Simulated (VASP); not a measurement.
Runs of VASP 6.6.1 on CdTe. The structure is that of space group F-43m (No. 216), or close to it. The cells are those of the table. 

```tsv
level	cell	share of exact exchange	gap on the mesh (eV)	pressure (GPa)
r2SCAN0	a = 4.621 Å, angles 60.0°, 2 atoms	0.25	2.46	(b)
HF	a = 4.533 Å, angles 60.0°, 2 atoms	1	6.82	6.1
HF	a = 4.440 Å, angles 60.0°, 2 atoms	1	6.96	10.6
HF	a = 4.471 Å, angles 60.0°, 2 atoms	1	6.91	(a)
HF	a = 4.502 Å, angles 60.0°, 2 atoms	1	6.87	7.5
B3LYP5	a = 4.621 Å, angles 60.0°, 2 atoms	0.2	1.78	2.8
B3LYP5	a = 4.563 Å, angles 60.0°, 2 atoms	0.2	1.92	4.8
r2SCAN0	a = 4.592 Å, angles 60.0°, 2 atoms	0.25	2.53	0.8
```

Alike in all rows: task single point; potentials or basis VASP PAW PBE potentials, release 64 (Te, Cd); no spin polarisation; k mesh 4 × 4 × 4; cutoff (eV) 520; smearing fermi-dirac 0.05 eV.

Fill in the values left out.

(a) 9.0; (b) -0.1.

Caveats: some runs use coarse meshes; the PAW data sets were made with another functional, which shifts forces and pressure a little; spin-orbit coupling is left out, which moves the levels of the heavy elements.

A k mesh can miss the band edges, and the runs leave out spin-orbit coupling on Cd, Te.

Timing: 8 timed runs behind this (inputs of 2 atoms) took 6.9 to 50 min of wall time each (median 22 min), on one MPI rank of various AMD EPYC and Intel Xeon processors. The hosts were shared with other jobs, which can slow a run.
